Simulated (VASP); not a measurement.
Runs of VASP 6.6.1 on LiRe3. The structure is that of space group Fm-3m (No. 225), or close to it. The cells are those of the table. 

```csv
task,cell,gap on the mesh (eV),pressure (GPa),relaxed volume (Å³/atom)
relaxation of cell and atoms,"relaxed from a = 4.320 Å, angles 60.0°, 4 atoms",none,0.0,13.69
single point,"a = 4.245 Å, angles 60.0°, 4 atoms",none,3.7,-
single point,"a = 4.267 Å, angles 60.0°, 4 atoms",none,(a),-
single point,"a = 4.288 Å, angles 60.0°, 4 atoms",none,-4.9,-
relaxation of cell and atoms,"relaxed from a = 4.267 Å, angles 60.0°, 4 atoms",none,0.0,13.69
```

Alike in all rows: level PBE+D3(BJ); potentials or basis VASP PAW PBE potentials, release 64 (Li_sv, Re); no spin polarisation; k mesh 6 × 6 × 6; cutoff (eV) 750; smearing gaussian 0.1 eV.

Question: Estimate the missing entries.

Answer: (a) -0.8.

Caveats: spin-orbit coupling is left out, which moves the levels of the heavy elements; the cell stands under pressure (at least some runs); the cell stands under tension (at least some runs).

A k mesh can miss the band edges, and the runs leave out spin-orbit coupling on Re.

A gap of «none» marks levels without a gap at the run's occupations.

Wall time of the runs with 4 atoms in the input: PBE+D3(BJ) single point (3 runs), 27 to 70 s each; PBE+D3(BJ) cell relaxation (2 runs), 2.5 to 5.6 min each. They ran on one MPI rank of Intel Xeon 8259CL or Intel Xeon 8481C. Launch command: `mpirun -np 1 vasp_std > vasp.out`. Each time covers all that its run computed. The hosts were shared with other jobs.
